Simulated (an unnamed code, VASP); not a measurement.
Two plane-wave programs on SiGe3O8

The input INCAR:

```
SYSTEM = SiGe3O8
PREC = Accurate ; ENCUT = 600
EDIFF = 1E-6 ; ISMEAR = 0
SIGMA = 0.1 ; LREAL = .FALSE.
LASPH = .TRUE. ; NELM = 120
ALGO = Normal ; ISIF = 2
LWAVE = .FALSE. ; LCHARG = .TRUE.
GGA = PE ; LELF = .TRUE.
LVHAR = .TRUE. ; NBANDS = 59
GGA_COMPAT = .FALSE.
```

Contents of KPOINTS:

```
regular mesh
0
G
  4 4 2
  0 0 0
```

The input POSCAR:

```
SiGe3O8
1.0
    5.0725039789      0.0000000000      0.0000000000
    0.0000000000      5.0725039789      0.0000000000
    0.0000000000      0.0000000000      7.5874894772
Si Ge O
1 3 8
Direct
    0.5000000000      0.5000000000      0.0000000000
    0.5000000000      0.0000000000      0.7572282029
    1.0000000000      0.5000000000      0.2427717971
    1.0000000000      0.0000000000      0.5000000000
    0.2489453610      0.8531292183      0.6294195606
    0.7392534132      0.3695423248      0.1165088220
    0.8531292183      0.7510546390      0.3705804394
    0.3695423248      0.2607465868      0.8834911780
    0.1468707817      0.2489453610      0.3705804394
    0.6304576752      0.7392534132      0.8834911780
    0.7510546390      0.1468707817      0.6294195606
    0.2607465868      0.6304576752      0.1165088220
```

Input for the unnamed code:

```yaml
crystal:
  lattice:
    - [5.0725039789, 0.0, 0.0]
    - [0.0, 5.0725039789, 0.0]
    - [0.0, 0.0, 7.5874894772]
  atoms:
    - { symbol: Si, position: [0.5, 0.5, 0.0] }
    - { symbol: Ge, position: [0.5, 0.0, 0.7572282029] }
    - { symbol: Ge, position: [1.0, 0.5, 0.2427717971] }
    - { symbol: Ge, position: [1.0, 0.0, 0.5] }
    - { symbol: O, position: [0.248945361, 0.8531292183, 0.6294195606] }
    - { symbol: O, position: [0.7392534132, 0.3695423248, 0.116508822] }
    - { symbol: O, position: [0.8531292183, 0.751054639, 0.3705804394] }
    - { symbol: O, position: [0.3695423248, 0.2607465868, 0.883491178] }
    - { symbol: O, position: [0.1468707817, 0.248945361, 0.3705804394] }
    - { symbol: O, position: [0.6304576752, 0.7392534132, 0.883491178] }
    - { symbol: O, position: [0.751054639, 0.1468707817, 0.6294195606] }
    - { symbol: O, position: [0.2607465868, 0.6304576752, 0.116508822] }
basis:
  ecutwfc: 420
kpoints:
  mp_grid: { grid: [4, 4, 2] }
hamiltonian:
  xc: pbe
scf:
  occupations: { method: gaussian, width: 0.1 }
  lower_state_search: "off"
output:
  forces: true
  stress: true
  eigenvalues: true
```

Alike in both runs: task single point; functional PBE; k mesh 4 × 4 × 2; occupations gaussian, width 0.1 eV; no spin polarisation.

|  | VASP | unnamed code |
| --- | --- | --- |
| version | VASP 6.6.1 | unnamed code |
| potentials or method | VASP PAW PBE potentials, release 64 (Si, Ge_d, O) | scalar-relativistic, plane waves, PAW |
| plane-wave cutoff (eV) | 600 | 420 |
| valence electrons in the cell | 94 | 94 |

```tsv
	VASP	unnamed code	unnamed code less VASP
gap on the k mesh at the Fermi level (eV)	3.94	3.96	+0.018
least direct gap on the mesh (eV)	3.98	4.00	+0.015
pressure (GPa)	-0.3	0.0	+0.38
rms of the force components (eV/Å)	0.024	0.002	-0.0223
```

Atom by atom the forces differ by 0.025 eV/Å (rms over components).

Cost of the runs:

|  | unnamed code | VASP |
| --- | --- | --- |
| wall time | 13 s | not given |
| run on | 1 thread | 1 core |
| processor | Intel Xeon at 2.7 GHz | virtual AMD Turin |
| launch command | `dft run input.yaml --threads 1 --pin off --max-ram 2560MiB --backend cpu --events-out ev --progress --plain --runs-dir out` | `mpirun -np 1 vasp_std > vasp.out` |

Each time is that of a single run on a host shared with other jobs, which can slow it. A run may also have computed things that aren't shown. The unnamed code was a development build. These times show the scale of the cost.
